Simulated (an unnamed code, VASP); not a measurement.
## One calculation of Co, two programs

File INCAR:

```
SYSTEM = Co
ALGO = Normal
EDIFF = 1E-6
ENCUT = 520
GGA = CA
ISIF = 2
ISMEAR = -1
ISPIN = 2
LASPH = .True.
LCHARG = .False.
LMAXMIX = 4
LORBIT = 11
LREAL = .False.
LWAVE = .False.
MAGMOM = 1.577 1.603 1.603
NBANDS = 24
NELM = 150
PREC = Accurate
SIGMA = 0.05
```

KPOINTS

```
k-points
0
Gamma
  11 11 15
  0 0 0
```

POSCAR

```
Co
1.0
    3.8034939335      0.0000000000      0.0000000000
   -1.9017469668      3.2939223695      0.0000000000
    0.0000000000      0.0000000000      2.3445860039
Co
3
Direct
    0.0000000000      0.0000000000      0.0000000000
    0.3333333333      0.6666666667      0.5000000000
    0.6666666667      0.3333333333      0.5000000000
```

Input for the unnamed code:

```yaml
crystal:
  lattice:
    - [3.8034939335, 0.0, 0.0]
    - [-1.9017469668, 3.2939223695, 0.0]
    - [0.0, 0.0, 2.3445860039]
  atoms:
    - { symbol: Co, position: [0.0, 0.0, 0.0], spin: 1.577 }
    - { symbol: Co, position: [0.3333333333, 0.6666666667, 0.5], spin: 1.603 }
    - { symbol: Co, position: [0.6666666667, 0.3333333333, 0.5], spin: 1.603 }
hamiltonian:
  xc: lda
  pseudopotentials:
    kind: paw
    paw:
      Co: "pseudopotentials/Co.paw"
basis:
  ecutwfc: 420
  fft_grid_basis: typed
kpoints:
  mp_grid: { grid: [11, 11, 15], shift: [0, 0, 0] }
magnetization:
  spin_polarized: true
scf:
  occupations: { method: fermi_dirac, width: 0.05 }
  lower_state_search: "off"
output:
  stress: true
```

Alike in both runs: task single point; functional LDA; k mesh 11 × 11 × 15; occupations fermi-dirac, width 0.05 eV; collinear spin.

|  | VASP | unnamed code |
| --- | --- | --- |
| version | VASP 6.6.1 | unnamed code |
| potentials or method | VASP PAW LDA potentials, release 64 (Co), cutoff 520 eV | plane waves (420 eV) with PAW, scalar-relativistic |
| valence electrons in the cell | 27 | 51 |

|  | VASP | unnamed code | unnamed code less VASP |
| --- | --- | --- | --- |
| pressure (GPa) | 9.2 | 11.0 | +1.84 |
| traceless stress, the component that is largest in VASP (GPa) | -1.56 | -1.31 | +0.243 |
| net moment per atom (μB) | 1.46 | 1.50 | +0.042 |
| size of the moment on the site where the two differ most (μB) | 1.43 | 1.52 | +0.082 |

LDA's correlation is that of Perdew and Zunger in VASP and of Perdew and Wang (1992) in the unnamed code. Site moments also hang on the region over which each program counts them. VASP's potentials hold 27 valence electrons a cell and the unnamed code's 51, so a difference there can come from the potentials and not from the codes.
